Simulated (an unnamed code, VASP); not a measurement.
**AgI in VASP and in the unnamed code**

INCAR

```
PREC     = Accurate       # precision mode
ENCUT    = 500            # plane-wave cutoff, eV
EDIFF    = 1E-6           # SCF threshold, eV
ISMEAR   = -1             # smearing method
SIGMA    = 0.05           # smearing width, eV
LREAL    = F              # projectors in reciprocal space
LASPH    = T              # aspherical terms in the spheres
NELM     = 120            # most SCF steps
ALGO     = Normal         # electronic algorithm
ISIF     = 2              # what is computed and relaxed
LWAVE    = F              # write WAVECAR
LCHARG   = T              # write CHGCAR
GGA      = PS             # functional
LELF     = T              # ELF
LVHAR    = T            
NBANDS   = 26             # bands
GGA_COMPAT= F
```

File KPOINTS:

```
Automatic mesh
0
Gamma
  7 7 4
```

The input POSCAR:

```
AgI
1.0
    4.6800228549      0.0000000000      0.0000000000
   -2.3400114275      4.0530186827      0.0000000000
    0.0000000000      0.0000000000      7.6674884246
I Ag
2 2
Direct
    0.3333333333      0.6666666667      0.5000000000
    0.6666666667      0.3333333333      0.0000000000
    0.3333333333      0.6666666667      0.1300000000
    0.6666666667      0.3333333333      0.6300000000
```

Contents of input.yaml:

```yaml
crystal:
  lattice:
    - [4.6800228549, 0.0, 0.0]
    - [-2.3400114275, 4.0530186827, 0.0]
    - [0.0, 0.0, 7.6674884246]
  atoms:
    - { symbol: I, position: [0.3333333333, 0.6666666667, 0.5] }
    - { symbol: I, position: [0.6666666667, 0.3333333333, 0.0] }
    - { symbol: Ag, position: [0.3333333333, 0.6666666667, 0.13] }
    - { symbol: Ag, position: [0.6666666667, 0.3333333333, 0.63] }
kpoints:
  mp_grid: { grid: [7, 7, 4] }
scf:
  occupations: { method: fermi_dirac, width: 0.05 }
hamiltonian:
  xc: pbesol
  pseudopotentials: { kind: all_electron, lapw: { basis_error: 0.001 } }
output:
  forces: true
  stress: true
  eigenvalues: true
```

Change from the starting cell: volume scaled by 1.06.

Alike in both runs: task single point; functional PBEsol; k mesh 7 × 7 × 4; occupations fermi-dirac, width 0.05 eV; no spin polarisation.

|  | VASP | unnamed code |
| --- | --- | --- |
| version | VASP 6.6.1 | unnamed code |
| potentials or method | VASP PAW PBE potentials, release 64 (I, Ag), cutoff 500 eV | all-electron LAPW, scalar-relativistic |

```tsv
	VASP	unnamed code	unnamed code less VASP
gap on the k mesh at the Fermi level (eV)	1.24	1.24	-0.003
least direct gap on the mesh (eV)	1.24	1.24	-0.003
pressure (GPa)	-2.2	-2.2	+0.04
traceless stress, the component that is largest in VASP (GPa)	0.16	0.16	+0.003
rms of the force components (eV/Å)	0.035	0.035	+0.0003
```

VASP's potentials were made for PBE, not for PBEsol. Atom by atom the forces differ by 0.000 eV/Å (rms over components). The unnamed code ran all-electron here, and VASP with PAW potentials.

Neither program's run includes spin-orbit coupling.

Time and hardware:

|  | VASP | unnamed code |
| --- | --- | --- |
| wall time | not given | 38 s |
| run on | 1 core | 2 threads |
| processor | Intel Xeon 8259CL | Arm Neoverse V2 |
| launch command | `mpirun -np 1 vasp_std > vasp.out` | `dft run input.yaml --threads 2 --pin off --max-ram 8192MiB --backend cpu --events-out ev --progress --plain --runs-dir out` |

Each run was timed once on a host shared with other jobs, which can slow it. A time includes anything else that the run computed. The unnamed code was a development build.
